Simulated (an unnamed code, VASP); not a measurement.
**C in VASP and in the unnamed code**

```xyz
2
Lattice="0.0000 1.8673 1.8276 1.6024 0.0000 1.8276 1.6024 1.8673 0.0000" Properties=species:S:1:pos:R:3 pbc="T T T"
C     1.6024    1.8673    1.8276
C     2.4037    2.8010    2.7414
```

Change from the starting cell: strain +e along x and -e along y -0.0750, strain +e along z and -e/2 along x and y +0.0350.

Alike in both runs: task single point; functional LDA; k mesh 12 × 12 × 12; occupations gaussian, width 0.05 eV; no spin polarisation.

|  | VASP | unnamed code |
| --- | --- | --- |
| version | VASP 6.6.1 | unnamed code |
| potentials or method | VASP PAW LDA potentials, release 64 (C_h), cutoff 910 eV | scalar-relativistic, plane waves, PAW |
| valence electrons in the cell | 8 | 8 |

The unnamed code gave:

```
gap on the k mesh at the Fermi level (eV) : 0.73
least direct gap on the mesh (eV)         : 3.43
```

Problem. Which values does VASP return?

Solution. gap on the k mesh at the Fermi level (eV): 0.72; least direct gap on the mesh (eV): 3.43.

LDA's correlation is that of Perdew and Zunger in VASP and of Perdew and Wang (1992) in the unnamed code.

Noted on VASP's run: the cutoff is short for stress, so the pressure is rough.

Time and hardware:

|  | VASP | unnamed code |
| --- | --- | --- |
| wall time | not given | 2.1 s |
| run on | 1 core | 1 thread |
| processor | Intel Xeon Platinum 8488C (Sapphire Rapids) | Arm Neoverse V2 |
| launch command | `mpirun -np 1 vasp_std > vasp.out` | `dft run input.yaml --threads 1 --pin off --max-ram 2048MiB --backend cpu --events-out ev --progress --plain --runs-dir out` |

Each run was timed once on a host shared with other jobs, which can slow it. A run may also have computed things that aren't shown. The unnamed code was a development build.
